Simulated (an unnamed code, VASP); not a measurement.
# ZnO: VASP beside the unnamed code

```
Zn O
1.0
     3.24931    0.00000    0.00000
    -1.62465    2.81398    0.00000
     0.00000    0.00000    5.20571
Zn O
2 2
Direct
  0.32750 0.68030 0.49581
  0.67146 0.34012 0.00585
  0.65687 0.33523 0.38928
  0.33020 0.64814 0.87659
```

Alike in both runs: task single point; functional r2SCAN; k mesh 6 × 6 × 4; no spin polarisation.

|  | VASP | unnamed code |
| --- | --- | --- |
| version | VASP 6.6.1 | unnamed code |
| potentials or method | VASP PAW PBE potentials, release 64 (Zn, O), cutoff 520 eV | plane waves, PAW |
| occupations | gaussian, width 0.01 eV | fixed |
| valence electrons in the cell | 36 | 36 |

```tsv
	VASP	unnamed code	unnamed code less VASP
pressure (GPa)	0.1	-0.9	-1.01
traceless stress, the component that is largest in VASP (GPa)	-1.42	-1.34	+0.079
rms of the force components (eV/Å)	0.321	0.311	-0.0097
```

VASP's potentials were made for PBE, not for r2SCAN. Atom by atom the forces differ by 0.016 eV/Å (rms over components). The unnamed code's warnings: stress scf threshold loose.
